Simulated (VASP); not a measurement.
# TiH5 (P-3m1) in VASP: relaxation of cell and atoms with PBE

Aim: the relaxation of cell and atoms of TiH5 with PBE.

All numbers are computed with VASP 6.6.1; they aren't measurements. Logs are shortened: lines on timing, memory, paths and dates and some standing lists are left out, and cuts for length are marked.

## (1) The cell of the first run

The structure is trigonal, space group P-3m1 (No. 164). Conventional cell: a = 2.955 Å, b = 2.955 Å, c = 17.238 Å, α = 90.00°, β = 90.00°, γ = 120.00°. Ti (site symmetry 3m) has 7 H at 1.87 to 1.95 Å within 2.5 Å. H (site symmetry 3m) has 4 Ti at 1.87 to 1.94 Å and 6 H at 2.07 to 2.42 Å within 2.5 Å. Within 2.6 Å of H (site symmetry 3m) lie 3 Ti at 1.95 Å and 3 H at 2.42 Å. H (site symmetry 3m) has 1 H at 0.75 Å within 1.0 Å. Within 1.0 Å of H (site symmetry 3m) lie 1 H at 0.75 Å. Within 1.0 Å of H (site symmetry 3m) lie 1 H at 0.75 Å.

## (2) Relaxation of cell and atoms, PBE

Input file INCAR:

```
PREC = Accurate ; ENCUT = 600
EDIFF = 1E-6 ; ISMEAR = 0
SIGMA = 0.1 ; LREAL = False
LASPH = True ; NELM = 100
ALGO = Normal ; ISIF = 3
LWAVE = False ; LCHARG = False
GGA = PE ; IBRION = 2
NSW = 100 ; EDIFFG = -0.01
```

Input file KPOINTS:

```
regular mesh
0
Gamma
  12 12 2
```

Input file POSCAR:

```
TiH5
1.0
    2.9554163200      0.0000000000      0.0000000000
   -1.4777081600      2.5594656119      0.0000000000
    0.0000000000      0.0000000000     17.2382901561
Ti H
2 10
Direct
    0.6666666667      0.3333333333      0.9211622041
    0.3333333333      0.6666666667      0.0788377959
    0.3333333333      0.6666666667      0.9661605676
    0.0000000000      0.0000000000      0.8665572312
    0.0000000000      0.0000000000      0.1334427688
    0.6666666667      0.3333333333      0.0338394324
    0.3333333333      0.6666666667      0.3034327558
    0.3333333333      0.6666666667      0.3468534183
    0.6666666667      0.3333333333      0.6965672442
    0.6666666667      0.3333333333      0.6531465817
    0.0000000000      0.0000000000      0.4782954445
    0.0000000000      0.0000000000      0.5217045555
```

Potentials or basis: VASP PAW PBE potentials, release 64 (Ti_sv, H).

The run is started by

```bash
$ cat potpaw_PBE.64/Ti_sv/POTCAR potpaw_PBE.64/H/POTCAR > POTCAR
$ mpirun -np 1 vasp_std > vasp.out
```

OUTCAR:

```text
PREC = Accurate
   ENCUT = 600
   EDIFF = 1E-6
   ISMEAR = 0
   LREAL = False
   LASPH = True
   NELM = 100
   ISIF = 3
   GGA = PE
   IBRION = 2
   NSW = 100
   EDIFFG = -0.01

 ion  position               nearest neighbor table
   1  0.667  0.333  0.921-   3 1.87   3 1.87   3 1.87
   2  0.333  0.667  0.079-   6 1.87   6 1.87   6 1.87
   3  0.333  0.667  0.966-   1 1.87   1 1.87   1 1.87
   4  0.000  0.000  0.867-
   5  0.000  0.000  0.133-
   6  0.667  0.333  0.034-   2 1.87   2 1.87   2 1.87
   7  0.333  0.667  0.303-   8 0.75
   8  0.333  0.667  0.347-   7 0.75
   9  0.667  0.333  0.697-  10 0.75
  10  0.667  0.333  0.653-   9 0.75
  11  0.000  0.000  0.478-  12 0.75
  12  0.000  0.000  0.522-  11 0.75

  LATTYP: Found a hexagonal cell.
 ALAT       =     2.9554163200
 C/A-ratio  =     5.8327789691

  Lattice vectors:

 A1 = (   2.9554163200,   0.0000000000,   0.0000000000)
 A2 = (  -1.4777081600,   2.5594656119,   0.0000000000)
 A3 = (   0.0000000000,   0.0000000000,  17.2382901561)

Analysis of symmetry for initial positions (statically):
=====================================================================
 Subroutine PRICEL returns:
 Original cell was already a primitive cell.

 Routine SETGRP: Setting up the symmetry group for a
 hexagonal supercell.

 Subroutine GETGRP returns: Found 12 space group operations
 (whereof 12 operations were pure point group operations)
 out of a pool of 24 trial point group operations.

The static configuration has the point symmetry D_3d.

Analysis of symmetry for dynamics (positions and initial velocities):
=====================================================================
 Subroutine PRICEL returns:
 Original cell was already a primitive cell.

 Routine SETGRP: Setting up the symmetry group for a
 hexagonal supercell.

 Subroutine GETGRP returns: Found 12 space group operations
 (whereof 12 operations were pure point group operations)
 out of a pool of 24 trial point group operations.

The dynamic configuration has the point symmetry D_3d.

[... 118 lines left out ...]
   EDIFF  = 0.1E-05   stopping-criterion for ELM
   LREAL  =      F    real-space projection
   EDIFFG = -.1E-01   stopping-criterion for IOM
   NSW    =    100    number of steps for IOM
   IBRION =      2    ionic relax: 0-MD 1-quasi-New 2-CG
   NFREE  =      1    steps in history (QN), initial steepest desc. (CG)
   ISIF   =      3    stress and relaxation
   ISYM   =      2    0-nonsym 1-usesym 2-fastsym
   POTIM  = 0.5000    time-step for ionic-motion
   TEBEG  =    0.0;   TEEND  =   0.0 temperature during run
   PSTRESS=    0.0 pullay stress
   NELECT =      34.0000    total number of electrons
   NUPDOWN=      -1.0000    fix difference up-down
   EMIN   =  10.00;   EMAX   =-10.00  energy-range for DOS
   EFERMI =   0.00;   METHOD = LEGACY
   ISMEAR =     0;   SIGMA  =   0.10  broadening in eV -4-tet -1-fermi 0-gaus
   EFERMI_NEDOS =   21; number of points for ismear=-14 and -15
   IALGO  =     38    algorithm
   IMIX   =      4    mixing-type and parameters
     AMIX     =   0.40;   BMIX     =  1.00
     AMIX_MAG =   1.60;   BMIX_MAG =  1.00
  volume/ion in A,a.u.               =      10.87        73.33
  Fermi-wavevector in a.u.,A,eV,Ry     =   1.045877  1.976420 14.882838  1.093858
  Thomas-Fermi vector in A             =   2.180691
   LORBIT       =      0    0 simple, 1 ext, 2 COOP (PROOUT), +10 PAW based schemes
   GGA     = PE    functional components
   LHFCALC =     F    Hartree Fock is set to
   AEXX    =    0.0000 exact exchange contribution
   IVDW    =     0    specifies the selected vdW correction
   LEPSILON=     F    determine dielectric tensor
   LRPA    =     F    only Hartree local field effects (RPA)
 conjugate gradient relaxation of ions
 non-spin polarized calculation
 Gauss-broadening in eV      SIGMA  =   0.10
  energy-cutoff  :      600.00
  volume of cell :      130.40
 maximum number of plane-waves:      4388
 NGX is ok and might be reduce to    24
   NGX = 11   NGY = 11   NGZ = 69

--------------------------------------- Ionic step        1  -------------------------------------------

 number of electron      33.9999988 magnetization

 Free energy of the ion-electron system (eV)
  ---------------------------------------------------
  ext. energy  EPLUGINS =         0.00000000
  ---------------------------------------------------
  free energy    TOTEN  =       -51.40063861 eV

  energy without entropy =      -51.39097724  energy(sigma->0) =      -51.39580793

------------------------ aborting loop because EDIFF is reached ----------------------------------------

  FORCE on cell =-STRESS in cart. coord.  units (eV):
  Direction    XX          YY          ZZ          XY          YZ          ZX
  --------------------------------------------------------------------------------------
  -------------------------------------------------------------------------------------
  Total       -0.0071329     -0.0071329     -0.0508672      0.0000000      0.0000000      0.0000000
  in kB       -0.0876421     -0.0876421     -0.6250084      0.0000000      0.0000000      0.0000000
  external PRESSURE =      -0.2667642 kB  Pullay stress =       0.0000000 kB
[... 79 lines left out ...]
--------------------------------------- Ionic step        3  -------------------------------------------

 number of electron      33.9999988 magnetization

 Free energy of the ion-electron system (eV)
  ---------------------------------------------------
  ext. energy  EPLUGINS =         0.00000000
  ---------------------------------------------------
  free energy    TOTEN  =       -51.40065230 eV

  energy without entropy =      -51.39099026  energy(sigma->0) =      -51.39582128

 E-fermi :   0.1493     XC(G=0):  -7.2236

 val. band max:        0.1260194116   @ k =   0.1667   0.1667   0.5000
 cond. band min:       0.3145049118   @ k =   0.2500   0.2500   0.5000
 fundamental gap:      0.1884855002
 Fermi energy:         0.1493245023

 k-point     1 :       0.0000    0.0000    0.0000
  band No.  band energies     occupation
      1     -56.9568      2.00000
      2     -56.9348      2.00000
      3     -33.4549      2.00000
      4     -33.2746      2.00000
      5     -32.9025      2.00000
      6     -32.9025      2.00000
[... 637 lines left out ...]
     23       2.5534      0.00000
     24       3.5183      0.00000

 [... further k-points ...]

------------------------ aborting loop because EDIFF is reached ----------------------------------------

  FORCE on cell =-STRESS in cart. coord.  units (eV):
  Direction    XX          YY          ZZ          XY          YZ          ZX
  --------------------------------------------------------------------------------------
  -------------------------------------------------------------------------------------
  Total        0.0007103      0.0007103      0.0068543     -0.0000000      0.0000000      0.0000000
  in kB        0.0087285      0.0087285      0.0842264     -0.0000000      0.0000000      0.0000000
  external PRESSURE =       0.0338945 kB  Pullay stress =       0.0000000 kB
[... 27 lines left out ...]
  FREE ENERGIE OF THE ION-ELECTRON SYSTEM (eV)
  ---------------------------------------------------
  free  energy   TOTEN  =       -51.4006522986 eV

  energy  without entropy=      -51.3909902604  energy(sigma->0) =      -51.39582128

 reached required accuracy - stopping structural energy minimisation
```

Wall time 8.8 min (1 thread of Intel Xeon 8259CL, shared host); peak memory 0.35 GiB.

What came out:

- Free energy: -51.4007 eV
- Energy gained by relaxing: 0.0 meV/atom
- Ionic steps: 3
- Pressure after relaxing: 0.0 GPa
- Largest force after relaxing: 0.005 eV/Å
- Band gap on the k mesh: zero (bands 17 and 18 overlap by 0.63 eV)

Forces on the atoms (eV/Å):
```
Ti   0.000  0.000 -0.004
Ti   0.000  0.000  0.004
H    0.000  0.000  0.004
H    0.000  0.000 -0.005
H    0.000  0.000  0.005
H    0.000  0.000 -0.004
H    0.000  0.000 -0.002
H    0.000  0.000  0.002
H    0.000  0.000  0.002
H    0.000  0.000 -0.002
H    0.000  0.000 -0.001
H    0.000  0.000  0.001
```

Final structure:
```xyz
12
Lattice="2.9554 0.0000 0.0000 -1.4777 2.5594 0.0000 0.0000 0.0000 17.2372" Properties=species:S:1:pos:R:3 pbc="T T T"
Ti    1.4777    0.8531   15.8782
Ti    0.0000    1.7063    1.3590
H     0.0000    1.7063   16.6540
H     0.0000    0.0000   14.9370
H     0.0000    0.0000    2.3003
H     1.4777    0.8531    0.5832
H     0.0000    1.7063    5.2306
H     0.0000    1.7063    5.9785
H     1.4777    0.8531   12.0067
H     1.4777    0.8531   11.2587
H     0.0000    0.0000    8.2447
H     0.0000    0.0000    8.9925
```

Levels at points of the mesh, in eV from the Fermi level:
| k point | band 14 | band 15 | band 16 | band 17 | band 18 | band 19 | band 20 | band 21 |
| --- | --- | --- | --- | --- | --- | --- | --- | --- |
| (0.00, 0.00, 0.00) | -4.61 | -2.88 | -0.60 | 0.44 | 0.44 | 0.45 | 0.45 | 1.85 |
| (0.50, 0.00, 0.00) | -4.17 | -3.98 | -2.12 | -0.86 | 0.86 | 1.63 | 1.88 | 1.91 |
| (0.00, 0.00, 0.50) | -4.61 | -2.88 | -0.61 | 0.44 | 0.44 | 0.45 | 0.45 | 1.85 |
| (0.50, 0.00, 0.50) | -4.17 | -3.98 | -2.12 | -0.86 | 0.86 | 1.63 | 1.88 | 1.91 |

The gap in the log of VASP goes by the Fermi energy; the results here count the filled bands.